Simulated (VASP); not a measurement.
Here is a VASP 6.6.1 calculation.

The input POSCAR:

```
CaICl
1.0
    4.1452616922      0.0000000000      0.0000000000
   -2.0726308461      3.5899019307      0.0000000000
    0.0000000000      0.0000000000     31.2117701584
Ca Cl I
1 1 1
Direct
    0.3333333333      0.6666666667      0.2941141576
    0.6666666667      0.3333333333      0.3421604077
    0.6666666667      0.3333333333      0.2287837080
```

The input INCAR.step1:

```
ALGO     = Normal         # electronic algorithm
DIPOL    = 0.5 0.5 0.288
EDIFF    = 1E-5           # SCF threshold, eV
ENCUT    = 400            # plane-wave cutoff, eV
GGA      = PE             # functional
GGA_COMPAT= False        
IDIPOL   = 3            
ISIF     = 2              # what is computed and relaxed
ISMEAR   = 0              # smearing method
LASPH    = True           # aspherical terms in the spheres
LCHARG   = False          # write CHGCAR
LDIPOL   = True         
LREAL    = False          # projectors in reciprocal space
LWAVE    = True           # write WAVECAR
NBANDS   = 19             # bands
NELM     = 120            # most SCF steps
NELMDL   = -8           
PREC     = Accurate       # precision mode
SIGMA    = 0.01           # smearing width, eV
```

Contents of INCAR.step2:

```
AEXX     = 0.25           # exact-exchange fraction
ALGO     = Normal         # electronic algorithm
DIPOL    = 0.5 0.5 0.288
EDIFF    = 1E-6           # SCF threshold, eV
ENCUT    = 400            # plane-wave cutoff, eV
GGA      = PE             # functional
GGA_COMPAT= False        
IDIPOL   = 3            
ISIF     = 2              # what is computed and relaxed
ISMEAR   = 0              # smearing method
ISTART   = 1            
LASPH    = True           # aspherical terms in the spheres
LCHARG   = False          # write CHGCAR
LDIPOL   = True         
LHFCALC  = True           # exact exchange
LREAL    = False          # projectors in reciprocal space
LWAVE    = False          # write WAVECAR
NBANDS   = 19             # bands
NELM     = 120            # most SCF steps
PREC     = Accurate       # precision mode
PRECFOCK = Normal       
SIGMA    = 0.01           # smearing width, eV
```

The input KPOINTS:

```
k-points
0
Gamma
  6 6 1
```

Potentials or basis: VASP PAW PBE potentials, release 64 (Ca_sv, Cl, I).

The run is started by

```bash
$ cat potpaw_PBE.64/Ca_sv/POTCAR potpaw_PBE.64/Cl/POTCAR potpaw_PBE.64/I/POTCAR > POTCAR
$ cp INCAR.step1 INCAR
$ mpirun -np 1 vasp_std > vasp.out
$ cp INCAR.step2 INCAR
$ mpirun -np 1 vasp_std > vasp.out
```

(1) Predict the largest force.

(2) Predict the band gap on the k mesh.

## Answers

(1) 0.013 eV/Å.

(2) 4.80 eV (least direct gap 5.31 eV).

Caveat: the PAW data sets were made with another functional, which shifts forces and pressure a little; spin-orbit coupling is left out, which moves the levels of the heavy elements.

The PBE0 single point behind this (3 atoms in its input) took 49 min (wall time) on one MPI rank of Intel Xeon 8259CL. The host was shared with other jobs.
